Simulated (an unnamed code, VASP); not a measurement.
**Two plane-wave programs on PtSe2**

```
Pt Se
1.0
     3.70279    0.00000    0.00000
    -1.85139    3.20671    0.00000
     0.00000    0.00000   30.06206
Pt Se
1 2
Cartesian
  0.0000 0.0000 9.0000
  0.0000 2.1378 10.3184
  1.8514 1.0689 7.6816
```

Alike in both runs: task single point; functional r2SCAN; k mesh 12 × 12 × 1; no spin polarisation.

|  | VASP | unnamed code |
| --- | --- | --- |
| version | VASP 6.6.1 | unnamed code |
| potentials or method | VASP PAW PBE potentials, release 64 (Pt, Se) | plane waves, PAW |
| plane-wave cutoff (eV) | 520 | 500 |
| occupations | gaussian, width 0.01 eV | fixed |
| valence electrons in the cell | 22 | 50 |

|  | VASP | unnamed code | unnamed code less VASP |
| --- | --- | --- | --- |
| gap on the k mesh at the Fermi level (eV) | 1.60 | 1.61 | +0.011 |
| rms of the force components (eV/Å) | 0.004 | 0.000 | -0.0039 |

VASP's potentials were made for PBE, not for r2SCAN. Atom by atom the forces differ by 0.005 eV/Å (rms over components). VASP's potentials hold 22 valence electrons a cell and the unnamed code's 50, so a difference there can come from the potentials and not from the codes.

Neither program's run includes spin-orbit coupling.

Time and hardware:

|  | VASP | unnamed code |
| --- | --- | --- |
| wall time | not given | 20 s |
| run on | 1 core | 2 threads |
| processor | Intel Xeon 8259CL | Arm Neoverse V1 |
| launch command | `mpirun -np 1 vasp_std > vasp.out` | `dft run input.yaml --threads 2 --pin off --max-ram 3686MiB --backend cpu --events-out ev --progress --plain --runs-dir out` |

Each time is that of a single run on a host shared with other jobs, which can slow it. A time includes anything else that the run computed. The unnamed code was a development build. These times show the scale of the cost.
